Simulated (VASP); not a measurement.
A run of VASP 6.6.1:

The input INCAR:

```
SYSTEM = Zn
ALGO     = Normal         ! electronic algorithm
EDIFF    = 1E-7           ! SCF threshold, eV
ENCUT    = 520            ! plane-wave cutoff, eV
GGA      = PS             ! functional
ISIF     = 2              ! what is computed and relaxed
ISMEAR   = 0              ! smearing method
ISYM     = 0            
LASPH    = .TRUE.         ! aspherical terms in the spheres
LCHARG   = .FALSE.        ! write CHGCAR
LREAL    = .FALSE.        ! projectors in reciprocal space
LWAVE    = .FALSE.        ! write WAVECAR
NBANDS   = 12             ! bands
NELM     = 60             ! most SCF steps
PREC     = Accurate       ! precision mode
SIGMA    = 0.005          ! smearing width, eV
```

File KPOINTS:

```
k-points
0
G
  1 1 1
  0 0 0
```

The input POSCAR:

```
Zn
1.0
   15.0000000000      0.0000000000      0.0000000000
    0.0000000000     15.5000000000      0.0000000000
    0.0000000000      0.0000000000     16.0000000000
Zn
1
Direct
    0.5000000000      0.5000000000      0.5000000000
```

Potentials or basis: VASP PAW PBE potentials, release 64 (Zn).

Launch:

```sh
$ cat potpaw_PBE.64/Zn/POTCAR > POTCAR
$ mpirun -np 1 vasp_gam > vasp.out
```

Hardware: 1 thread of AMD EPYC 7R13 Processor (Zen 3), with other jobs on the host.

How long does it take, and how much memory?

Wall time 8.5 min on 1 thread of AMD EPYC 7R13 Processor (Zen 3), with other jobs on the host, peak memory 2 GiB. Counts: scf iterations 17, k points 1.
